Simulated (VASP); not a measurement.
# Au in VASP: single point with r2SCAN

Aim: the single point of Au with r2SCAN.

Everything below comes from runs of VASP 6.6.1. Logs are shortened: lines on timing, memory, paths and dates and some standing lists are left out, and cuts for length are marked.

## (1) The cell of the first run

The cell holds a single atom in a box, 1 atom: a = 14.000 Å, b = 14.400 Å, c = 14.800 Å, α = 90.00°, β = 90.00°, γ = 90.00°.

## (2) Single point, r2SCAN, collinear spin

File POSCAR:

```
Au
1.0
   14.0000000000      0.0000000000      0.0000000000
    0.0000000000     14.4000000000      0.0000000000
    0.0000000000      0.0000000000     14.8000000000
Au
1
Direct
    0.5000000000      0.5000000000      0.5000000000
```

File INCAR.step1:

```
  ALGO = Normal
  EDIFF = 1E-5
  ENCUT = 500
  GGA = PE
  GGA_COMPAT = False
  ISMEAR = -1
  ISPIN = 2
  ISYM = 0
  LASPH = True
  LCHARG = False
  LMAXMIX = 4
  LREAL = False
  LWAVE = True
  MAGMOM = 1
  NBANDS = 16
  NELM = 200
  PREC = Accurate
  SIGMA = 0.01
```

File INCAR.step2:

```
  ALGO = Normal
  EDIFF = 1E-6
  ENCUT = 500
  GGA_COMPAT = False
  ISIF = 2
  ISMEAR = -1
  ISPIN = 2
  ISTART = 1
  ISYM = 0
  LASPH = True
  LCHARG = False
  LMAXMIX = 4
  LMIXTAU = True
  LORBIT = 11
  LREAL = False
  LWAVE = False
  MAGMOM = 1
  METAGGA = R2SCAN
  NBANDS = 16
  NELM = 200
  PREC = Accurate
  SIGMA = 0.01
```

File KPOINTS:

```
k-points
0
Gamma
  1 1 1
```

Potentials or basis: VASP PAW PBE potentials, release 64 (Au).

The run is started by

```sh
> cat potpaw_PBE.64/Au/POTCAR > POTCAR
> cp INCAR.step1 INCAR
> mpirun -np 8 vasp_gam > vasp.out
> cp INCAR.step2 INCAR
> mpirun -np 8 vasp_gam > vasp.out
```

OUTCAR:

```text
EDIFF = 1E-6
   ENCUT = 500
   ISIF = 2
   ISMEAR = -1
   ISPIN = 2
   ISTART = 1
   ISYM = 0
   LASPH = True
   LORBIT = 11
   LREAL = False
   METAGGA = R2SCAN
   NELM = 200
   PREC = Accurate

 ion  position               nearest neighbor table
   1  0.500  0.500  0.500-

IMPORTANT INFORMATION: All symmetrisations will be switched off!
NOSYMM: (Re-)initialisation of all symmetry stuff for point group C_1.

----------------------------------------------------------------------------------------

                                     Primitive cell

  volume of cell :    2983.6800

  direct lattice vectors                    reciprocal lattice vectors
    14.000000000  0.000000000  0.000000000     0.071428571  0.000000000  0.000000000
     0.000000000 14.400000000  0.000000000     0.000000000  0.069444444  0.000000000
     0.000000000  0.000000000 14.800000000     0.000000000  0.000000000  0.067567568

  length of vectors
    14.000000000 14.400000000 14.800000000     0.071428571  0.069444444  0.067567568

  position of ions in fractional coordinates (direct lattice)
     0.500000000  0.500000000  0.500000000

  ion indices of the primitive-cell ions
   primitive index   ion index
                 1           1

----------------------------------------------------------------------------------------

 KPOINTS: k-points

Automatic generation of k-mesh.
 Grid dimensions read from file:
 generate k-points for:    1    1    1

 Generating k-lattice:

  Cartesian coordinates                     Fractional coordinates (reciprocal lattice)
     0.071428571  0.000000000  0.000000000     1.000000000  0.000000000  0.000000000
     0.000000000  0.069444444  0.000000000     0.000000000  1.000000000  0.000000000
     0.000000000  0.000000000  0.067567568     0.000000000  0.000000000  1.000000000

  Length of vectors
     0.071428571  0.069444444  0.067567568

  Shift w.r.t. Gamma in fractional coordinates (k-lattice)
     0.000000000  0.000000000  0.000000000

 Subroutine IBZKPT returns following result:
 ===========================================

 Found      1 irreducible k-points:

 Following reciprocal coordinates:
            Coordinates               Weight
  0.000000  0.000000  0.000000      1.000000
   k-points           NKPTS =      1   k-points in BZ     NKDIM =      1   number of bands    NBANDS=     16
   number of dos      NEDOS =    301   number of ions     NIONS =      1
   total plane-waves  NPLWV = ******
   dimension x,y,z NGX =   108 NGY =  108 NGZ =  108
   dimension x,y,z NGXF=   216 NGYF=  216 NGZF=  216
   ions per type =               1
   NGX,Y,Z   is equivalent  to a cutoff of  12.82, 12.47, 12.13 a.u.
   NGXF,Y,Z  is equivalent  to a cutoff of  25.65, 24.94, 24.26 a.u.
 SYSTEM =  unknown system
   PREC   = accura    normal or accurate (medium, high low for compatibility)
   ISTART =      1    job   : 0-new  1-cont  2-samecut
   ICHARG =      0    charge: 1-file 2-atom 10-const
   ISPIN  =      2    spin polarized calculation?
   LNONCOLLINEAR =      F non collinear calculations
   LSORBIT =      F    spin-orbit coupling
   LASPH  =      T    aspherical Exc in radial PAW
   ENCUT  =  500.0 eV  36.75 Ry    6.06 a.u.  25.53 26.25 26.98*2*pi/ulx,y,z
   NELM   =    200;   NELMIN=  2; NELMDL=  0     # of ELM steps
   EDIFF  = 0.1E-05   stopping-criterion for ELM
   LREAL  =      F    real-space projection
   EDIFFG = 0.1E-04   stopping-criterion for IOM
   NSW    =      0    number of steps for IOM
   IBRION =     -1    ionic relax: 0-MD 1-quasi-New 2-CG
   NFREE  =      0    steps in history (QN), initial steepest desc. (CG)
   ISIF   =      2    stress and relaxation
   ISYM   =      0    0-nonsym 1-usesym 2-fastsym
   POTIM  = 0.5000    time-step for ionic-motion
   TEBEG  =    0.0;   TEEND  =   0.0 temperature during run
   PSTRESS=    0.0 pullay stress
   NELECT =      11.0000    total number of electrons
   NUPDOWN=      -1.0000    fix difference up-down
   EMIN   =  10.00;   EMAX   =-10.00  energy-range for DOS
   EFERMI =   0.00;   METHOD = LEGACY
   ISMEAR =    -1;   SIGMA  =   0.01  broadening in eV -4-tet -1-fermi 0-gaus
   EFERMI_NEDOS =   21; number of points for ismear=-14 and -15
   IALGO  =     38    algorithm
   IMIX   =      4    mixing-type and parameters
     AMIX     =   0.40;   BMIX     =  1.00
     AMIX_MAG =   1.60;   BMIX_MAG =  1.00
  volume/ion in A,a.u.               =    2983.68     20134.87
  Fermi-wavevector in a.u.,A,eV,Ry     =   0.252904  0.477918  0.870232  0.063960
  Thomas-Fermi vector in A             =   1.072337
   LORBIT       =     11    0 simple, 1 ext, 2 COOP (PROOUT), +10 PAW based schemes
   METAGGA = R2SCAN    functional components
   LHFCALC =     F    Hartree Fock is set to
   AEXX    =    0.0000 exact exchange contribution
   IVDW    =     0    specifies the selected vdW correction
   LEPSILON=     F    determine dielectric tensor
   LRPA    =     F    only Hartree local field effects (RPA)
 spin polarized calculation
  energy-cutoff  :      500.00
  volume of cell :     2983.68
 maximum number of plane-waves:     37874
 NGX is ok and might be reduce to   108

 number of electron      10.9999999 magnetization       1.0000000

 Free energy of the ion-electron system (eV)
  ---------------------------------------------------
  ext. energy  EPLUGINS =         0.00000000
  ---------------------------------------------------
  free energy    TOTEN  =       -47.17638310 eV

  energy without entropy =      -47.17638310  energy(sigma->0) =      -47.17638310

 E-fermi :  -6.0477     XC(G=0):  -0.2025

 val. band max:       -6.3066074939   @ k =   0.0000   0.0000   0.0000
 cond. band min:      -4.9273045081   @ k =   0.0000   0.0000   0.0000
 fundamental gap:      1.3793029857
 Fermi energy:        -6.0477410837

 spin component 1

 k-point     1 :       0.0000    0.0000    0.0000
  band No.  band energies     occupation
      1      -7.0978      1.00000
      2      -7.0978      1.00000
      3      -7.0978      1.00000
      4      -7.0978      1.00000
      5      -7.0978      1.00000
      6      -6.3066      1.00000
[... 8 lines left out ...]
     15       0.9349      0.00000
     16       0.9422      0.00000
 Fermi energy:        -6.0477410837

 spin component 2

 k-point     1 :       0.0000    0.0000    0.0000
  band No.  band energies     occupation
      1      -6.7355      1.00000
      2      -6.7355      1.00000
      3      -6.7355      1.00000
      4      -6.7355      1.00000
      5      -6.7355      1.00000
      6      -4.9273      0.00000
[... 8 lines left out ...]
     15       0.9643      0.00000
     16       1.0000      0.00000

------------------------ aborting loop because EDIFF is reached ----------------------------------------

  FORCE on cell =-STRESS in cart. coord.  units (eV):
  Direction    XX          YY          ZZ          XY          YZ          ZX
  --------------------------------------------------------------------------------------
  -------------------------------------------------------------------------------------
  Total       -0.0060713     -0.0065589     -0.0056918      0.0000008      0.0000006      0.0000012
  in kB       -0.0032601     -0.0035220     -0.0030564      0.0000004      0.0000003      0.0000007
  external PRESSURE =      -0.0032795 kB  Pullay stress =       0.0000000 kB

 VOLUME and BASIS-vectors are now :
 -----------------------------------------------------------------------------
  energy-cutoff  :      500.00
  volume of cell :     2983.68
      direct lattice vectors                 reciprocal lattice vectors
    14.000000000  0.000000000  0.000000000     0.071428571  0.000000000  0.000000000
     0.000000000 14.400000000  0.000000000     0.000000000  0.069444444  0.000000000
     0.000000000  0.000000000 14.800000000     0.000000000  0.000000000  0.067567568

 POSITION                                       TOTAL-FORCE (eV/Angst)
 -----------------------------------------------------------------------------------
      7.00000      7.20000      7.40000        -0.000003      0.000004     -0.000005
 -----------------------------------------------------------------------------------
    total drift:                               -0.000003      0.000004     -0.000005

  FREE ENERGIE OF THE ION-ELECTRON SYSTEM (eV)
  ---------------------------------------------------
  free  energy   TOTEN  =       -47.1763831044 eV

  energy  without entropy=      -47.1763831044  energy(sigma->0) =      -47.17638310

 total charge

# of ion       s       p       d       tot
------------------------------------------
    1        0.474   0.000   9.045   9.519

 magnetization (x)

# of ion       s       p       d       tot
------------------------------------------
    1        0.474  -0.000  -0.046   0.428
```

Wall time 90 s (8 MPI ranks of AMD EPYC 9R45 (Zen 5), shared host); peak memory 0.68 GiB.

Results:

```
Free energy                                           : -47.1764 eV
Pressure                                              : 0.0 GPa
Band gap on the k mesh                                : 1.38 eV
Net moment                                            : 1.00 μB per cell
Site moments                                          : Au +0.43 μB
Valence electrons inside the program's atomic spheres : Au 9.52
```

Caveat: the PAW data sets were made with another functional, which shifts forces and pressure a little; spin-orbit coupling is left out, which moves the levels of the heavy elements.
